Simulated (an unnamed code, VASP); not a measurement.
**H3C2 in VASP and in the unnamed code**

```
H C
1.0
     1.25938    0.72711    5.88938
    -1.25938    0.72711    5.88938
     0.00000   -1.45421    5.88938
H C
3 2
Direct
  0.00000 0.00000 0.00000
  0.25657 0.25657 0.25657
  0.74343 0.74343 0.74343
  0.37572 0.37572 0.37572
  0.62428 0.62428 0.62428
```

Alike in both runs: task relaxation of cell and atoms; functional PBE; k mesh 18 × 18 × 18; occupations gaussian, width 0.1 eV; no spin polarisation.

|  | VASP | unnamed code |
| --- | --- | --- |
| version | VASP 6.6.1 | unnamed code |
| potentials or method | VASP PAW PBE potentials, release 64 (H, C) | scalar-relativistic, plane waves, PAW |
| plane-wave cutoff (eV) | 600 | 420 |
| valence electrons in the cell | 11 | 11 |

|  | VASP | unnamed code | unnamed code less VASP |
| --- | --- | --- | --- |
| gap on the k mesh at the Fermi level, each at its own relaxed structure (eV) | none | none | - |
| relaxed volume (Å³/atom) | 6.47 | 6.47 | 0.000 |
| relaxed length of the cell vector where the two differ most in proportion (Å) | 6.066 | 6.066 | 0.0000 |

A gap of «none» marks a metal or a gap that the smearing closes.

Noted on VASP's run: the relaxation stopped at its first step, so nothing moved.

Time and hardware:

|  | VASP | unnamed code |
| --- | --- | --- |
| wall time | not given | 13 s |
| run on | 1 core | 1 thread |
| processor | Intel Xeon 6975P-C (Granite Rapids) | Intel Xeon 6975P-C (Granite Rapids) |
| launch command | `mpirun -np 1 vasp_std > vasp.out` | `dft run input.yaml --threads 1 --pin off --max-ram 2560MiB --backend cpu --events-out ev --progress --plain --runs-dir out` |

Each run was timed once on a shared host, so it is rough. The unnamed code's time covers its whole relaxation, of 2 steps. The unnamed code was a development build. These times show the scale of the cost.
